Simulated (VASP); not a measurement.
Runs of VASP 6.6.1 on Ni. The structure is that of space group Fm-3m (No. 225), or close to it. The cells are those of the table. 

```csv
task,cell,k mesh,cutoff (eV),gap on the mesh (eV),pressure (GPa),moment (μB)
single point,"a = 2.449 Å, angles 60.0°, 1 atom",26 × 26 × 26,520,none,-0.3,0.60
relaxation of cell and atoms,"relaxed from a = 2.492 Å, angles 60.0°, 1 atom",15 × 15 × 15,600,none,-0.1,0.64
single point,"a = 2.382 Å, angles 60.0°, 1 atom",26 × 26 × 26,520,none,(a),(b)
single point,"a = 2.347 Å, angles 60.0°, 1 atom",26 × 26 × 26,520,none,39.1,0.57
single point,"a = 2.416 Å, angles 60.0°, 1 atom",26 × 26 × 26,520,none,(c),0.59
```

Alike in all rows: level PBEsol; potentials or basis VASP PAW PBE potentials, release 64 (Ni); spin collinear, ferromagnetic start; smearing fermi-dirac 0.05 eV.

Problem. Fill in the values left out.

Solution. (a) 22.7; (b) 0.58; (c) 9.9.

Caveats: the PAW data sets were made with another functional, which shifts forces and pressure a little; the cell stands under pressure (at least some runs).

A gap of «none» marks levels without a gap at the run's occupations.

Wall-clock times: PBEsol cell relaxation, 29 s; PBEsol single point (4 runs), 56 to 65 s each. They ran on one MPI rank of Intel Xeon 6975P-C (Granite Rapids). Launch command: `mpirun -np 1 vasp_std > vasp.out`. The times give a sense of scale, and aren't a controlled comparison. The hosts were shared with other jobs.
